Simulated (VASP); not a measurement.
# CrGa3 (Fm-3m) in VASP: single point with PBE

Aim: the single point of CrGa3 with PBE.

Everything below comes from runs of VASP 6.6.1. Logs are shortened: lines on timing, memory, paths and dates and some standing lists are left out, and cuts for length are marked.

### 1 The cell of the first run

It takes space group Fm-3m (No. 225, cubic). The conventional cell has a = 6.514 Å, b = 6.514 Å, c = 6.514 Å, α = 90.00°, β = 90.00°, γ = 90.00°. Within 3.7 Å of Ga (site symmetry -43m) lie 10 Ga at 2.82 to 3.26 Å and 4 Cr at 2.82 Å. Within 3.7 Å of Ga (site symmetry m-3m) lie 8 Ga at 2.82 Å and 6 Cr at 3.26 Å. Within 3.7 Å of Cr (site symmetry m-3m) lie 14 Ga at 2.82 to 3.26 Å.

### 2 Single point, PBE, collinear spin, ferromagnetic start

INCAR

```
PREC = Accurate ; ENCUT = 520
EDIFF = 1E-6 ; ISMEAR = 0
SIGMA = 0.1 ; LREAL = False
LASPH = True ; NELM = 150
ALGO = Fast ; ISIF = 2
LWAVE = False ; LCHARG = False
ISPIN = 2 ; MAGMOM = 0 0 0 3
LORBIT = 11 ; LMAXMIX = 4
GGA = PE ; NBANDS = 38
```

KPOINTS

```
Automatic mesh
0
Gamma
  12 12 12
```

POSCAR

```
CrGa3
1.0
    0.0000000000      3.2570989417      3.2570989417
    3.2570989417      0.0000000000      3.2570989417
    3.2570989417      3.2570989417      0.0000000000
Ga Cr
3 1
Direct
    0.2500000000      0.2500000000      0.2500000000
    0.7500000000      0.7500000000      0.7500000000
    0.5000000000      0.5000000000      0.5000000000
    0.0000000000      0.0000000000      0.0000000000
```

Potentials or basis: VASP PAW PBE potentials, release 64 (Ga_d, Cr_pv).

Run with:

```console
$ cat potpaw_PBE.64/Ga_d/POTCAR potpaw_PBE.64/Cr_pv/POTCAR > POTCAR
$ mpirun -np 1 vasp_std > vasp.out
```

OUTCAR:

```text
PREC = Accurate
   ENCUT = 520
   EDIFF = 1E-6
   ISMEAR = 0
   LREAL = False
   LASPH = True
   NELM = 150
   ISIF = 2
   ISPIN = 2
   LORBIT = 11
   GGA = PE

 ion  position               nearest neighbor table
   1  0.250  0.250  0.250-   4 2.82   3 2.82   4 2.82   3 2.82   4 2.82   4 2.82   3 2.82   3 2.82

   2  0.750  0.750  0.750-   3 2.82   4 2.82   3 2.82   3 2.82   4 2.82   3 2.82   4 2.82   4 2.82

   3  0.500  0.500  0.500-   1 2.82   2 2.82   1 2.82   1 2.82   2 2.82   1 2.82   2 2.82   2 2.82

   4  0.000  0.000  0.000-   2 2.82   1 2.82   2 2.82   1 2.82   2 2.82   2 2.82   1 2.82   1 2.82

  LATTYP: Found a face centered cubic cell.
 ALAT       =     6.5141978834

  Lattice vectors:

 A1 = (   0.0000000000,   3.2570989417,   3.2570989417)
 A2 = (   3.2570989417,   0.0000000000,   3.2570989417)
 A3 = (   3.2570989417,   3.2570989417,   0.0000000000)

Analysis of symmetry for initial positions (statically):
=====================================================================
 Subroutine PRICEL returns:
 Original cell was already a primitive cell.

 Routine SETGRP: Setting up the symmetry group for a
 face centered cubic supercell.

 Subroutine GETGRP returns: Found 48 space group operations
 (whereof 48 operations were pure point group operations)
 out of a pool of 48 trial point group operations.

The static configuration has the point symmetry O_h .

Analysis of symmetry for dynamics (positions and initial velocities):
=====================================================================
 Subroutine PRICEL returns:
 Original cell was already a primitive cell.

 Routine SETGRP: Setting up the symmetry group for a
 face centered cubic supercell.

 Subroutine GETGRP returns: Found 48 space group operations
 (whereof 48 operations were pure point group operations)
 out of a pool of 48 trial point group operations.

The dynamic configuration has the point symmetry O_h .

Analysis of structural, dynamic, and magnetic symmetry:
=====================================================================
 Subroutine PRICEL returns:
 Original cell was already a primitive cell.

 Routine SETGRP: Setting up the symmetry group for a
 face centered cubic supercell.

 Subroutine GETGRP returns: Found 48 space group operations
 (whereof 48 operations were pure point group operations)
 out of a pool of 48 trial point group operations.

The overall configuration has the point symmetry O_h .

[... 130 lines left out ...]
   IVDW    =     0    specifies the selected vdW correction
   LEPSILON=     F    determine dielectric tensor
   LRPA    =     F    only Hartree local field effects (RPA)
 spin polarized calculation
 RMM-DIIS sequential band-by-band and
 Gauss-broadening in eV      SIGMA  =   0.10
  energy-cutoff  :      520.00
  volume of cell :       69.11
 maximum number of plane-waves:      1880
 NGX is ok and might be reduce to    36

 number of electron      50.9999975 magnetization       4.0746885

 Free energy of the ion-electron system (eV)
  ---------------------------------------------------
  ext. energy  EPLUGINS =         0.00000000
  ---------------------------------------------------
  free energy    TOTEN  =       -17.33621331 eV

  energy without entropy =      -17.32664115  energy(sigma->0) =      -17.33142723

 E-fermi :   6.5634     XC(G=0): -11.4089

 val. band max:        6.5451199719   @ k =   0.0000   0.0000   0.0000
 cond. band min:       6.5688411041   @ k =   0.4167   0.2500   0.0833
 fundamental gap:      0.0237211323
 Fermi energy:         6.5633694456

 spin component 1

 k-point     1 :       0.0000    0.0000    0.0000
  band No.  band energies     occupation
      1     -37.5978      1.00000
      2     -37.5978      1.00000
      3     -37.5978      1.00000
      4      -8.5004      1.00000
      5      -8.5004      1.00000
      6      -8.4545      1.00000
[... 949 lines left out ...]
     36      15.0796      0.00000
     37      16.2016      0.00000

 [... further k-points ...]

 spin component 2

 k-point     1 :       0.0000    0.0000    0.0000
  band No.  band energies     occupation
      1     -34.0612      1.00000
      2     -34.0612      1.00000
      3     -34.0612      1.00000
      4      -8.4908      1.00000
      5      -8.4908      1.00000
      6      -8.4475      1.00000
[... 949 lines left out ...]
     36      16.6599      0.00000
     37      16.7059      0.00000

 [... further k-points ...]

 [bands above 37 left out]

------------------------ aborting loop because EDIFF is reached ----------------------------------------

  FORCE on cell =-STRESS in cart. coord.  units (eV):
  Direction    XX          YY          ZZ          XY          YZ          ZX
  --------------------------------------------------------------------------------------
  -------------------------------------------------------------------------------------
  Total        0.0498980      0.0498980      0.0498980     -0.0000000      0.0000000     -0.0000000
  in kB        1.1568340      1.1568340      1.1568340     -0.0000000      0.0000000     -0.0000000
  external PRESSURE =       1.1568340 kB  Pullay stress =       0.0000000 kB

 VOLUME and BASIS-vectors are now :
 -----------------------------------------------------------------------------
  energy-cutoff  :      520.00
  volume of cell :       69.11
      direct lattice vectors                 reciprocal lattice vectors
     0.000000000  3.257098942  3.257098942    -0.153510842  0.153510842  0.153510842
     3.257098942  0.000000000  3.257098942     0.153510842 -0.153510842  0.153510842
     3.257098942  3.257098942  0.000000000     0.153510842  0.153510842 -0.153510842

 POSITION                                       TOTAL-FORCE (eV/Angst)
 -----------------------------------------------------------------------------------
      1.62855      1.62855      1.62855         0.000000      0.000000     -0.000000
      4.88565      4.88565      4.88565        -0.000000     -0.000000      0.000000
      3.25710      3.25710      3.25710        -0.000000     -0.000000     -0.000000
      0.00000      0.00000      0.00000        -0.000000     -0.000000     -0.000000
 -----------------------------------------------------------------------------------
    total drift:                                0.000000      0.000000      0.000000

  FREE ENERGIE OF THE ION-ELECTRON SYSTEM (eV)
  ---------------------------------------------------
  free  energy   TOTEN  =       -17.3362133120 eV

  energy  without entropy=      -17.3266411543  energy(sigma->0) =      -17.33142723

 total charge

# of ion       s       p       d       tot
------------------------------------------
    1        0.985   0.640   9.963  11.588
    2        0.985   0.640   9.963  11.588
    3        0.997   0.586   9.976  11.559
    4        0.265   6.151   4.139  10.555
--------------------------------------------------
tot          3.232   8.018  34.041  45.290

 magnetization (x)

# of ion       s       p       d       tot
------------------------------------------
    1       -0.015  -0.004   0.017  -0.002
    2       -0.015  -0.004   0.017  -0.002
    3        0.063  -0.044   0.006   0.026
    4        0.069   0.057   3.481   3.607
--------------------------------------------------
tot          0.103   0.006   3.521   3.629
```

OSZICAR:

```text
N       E                     dE             d eps       ncg     rms          rms(c)
DAV:   1     0.450484370225E+03    0.45048E+03   -0.23779E+04 12138   0.242E+03
DAV:   2     0.392538430912E+02   -0.41123E+03   -0.39153E+03 10988   0.564E+02
DAV:   3    -0.165647383685E+02   -0.55819E+02   -0.54481E+02 12010   0.159E+02
DAV:   4    -0.184515414367E+02   -0.18868E+01   -0.18771E+01 13608   0.323E+01
DAV:   5    -0.184982951203E+02   -0.46754E-01   -0.46628E-01 14426   0.454E+00    0.119E+01
RMM:   6    -0.243436915589E+02   -0.58454E+01   -0.20821E+01 12779   0.196E+01    0.274E+01
RMM:   7    -0.169246539643E+02    0.74190E+01   -0.42492E+00 14659   0.101E+01    0.666E+00
RMM:   8    -0.171411848043E+02   -0.21653E+00   -0.17279E-01 14059   0.239E+00    0.420E+00
RMM:   9    -0.173143773739E+02   -0.17319E+00   -0.11899E-01 15029   0.153E+00    0.163E+00
RMM:  10    -0.173287124743E+02   -0.14335E-01   -0.14042E-02 16701   0.663E-01    0.117E+00
RMM:  11    -0.173358105590E+02   -0.70981E-02   -0.25913E-03 15858   0.303E-01    0.335E-01
RMM:  12    -0.173361756204E+02   -0.36506E-03   -0.73895E-04 15280   0.189E-01    0.989E-02
RMM:  13    -0.173362147673E+02   -0.39147E-04   -0.17424E-04 17036   0.796E-02    0.259E-02
RMM:  14    -0.173362115001E+02    0.32672E-05   -0.47086E-05 14992   0.339E-02    0.966E-03
RMM:  15    -0.173362126763E+02   -0.11762E-05   -0.12582E-05 12703   0.163E-02    0.599E-03
RMM:  16    -0.173362133120E+02   -0.63563E-06   -0.57283E-06 10851   0.103E-02
   1 F= -.17336213E+02 E0= -.17331427E+02  d E =-.957216E-02  mag=     4.0743
```

Wall time 9.1 min (1 thread of Intel Xeon 8481C, shared host); peak memory 0.43 GiB.

Results:

| Property | Result |
| --- | --- |
| Free energy | -17.3362 eV |
| Pressure | 0.1 GPa |
| Net moment | 4.07 μB per cell |
| Site moments | Ga -0.00, +0.03 (each value once); Cr +3.61 μB |
| Valence electrons inside the program's atomic spheres | Ga 11.59, 11.56 (each value once); Cr 10.55 |

Levels at points of the mesh, in eV from the Fermi level:
Spin up:
| k point | band 24 | band 25 | band 26 | band 27 | band 28 | band 29 | band 30 | band 31 | band 32 | band 33 |
| --- | --- | --- | --- | --- | --- | --- | --- | --- | --- | --- |
| (0.00, 0.00, 0.00) | -1.62 | -1.62 | -0.02 | 0.58 | 0.58 | 0.58 | 2.31 | 2.31 | 2.31 | 3.15 |
| (0.50, 0.00, 0.00) | -1.82 | -1.53 | -1.53 | 0.01 | 0.01 | 1.12 | 1.12 | 1.63 | 5.67 | 6.03 |
| (0.50, 0.50, 0.00) | -2.01 | -1.53 | -1.53 | -1.46 | -0.57 | 0.22 | 6.04 | 6.45 | 6.45 | 6.71 |
Spin down:
| k point | band 19 | band 20 | band 21 | band 22 | band 23 | band 24 | band 25 | band 26 | band 27 | band 28 |
| --- | --- | --- | --- | --- | --- | --- | --- | --- | --- | --- |
| (0.00, 0.00, 0.00) | -10.85 | -1.97 | -1.40 | -1.40 | -1.40 | 0.20 | 0.66 | 0.66 | 0.66 | 1.33 |
| (0.50, 0.00, 0.00) | -8.57 | -7.73 | -2.25 | -1.96 | -1.96 | 0.05 | 0.41 | 0.41 | 1.36 | 1.36 |
| (0.50, 0.50, 0.00) | -7.54 | -7.23 | -4.94 | -3.29 | -3.29 | -0.91 | 1.29 | 1.29 | 1.74 | 2.47 |
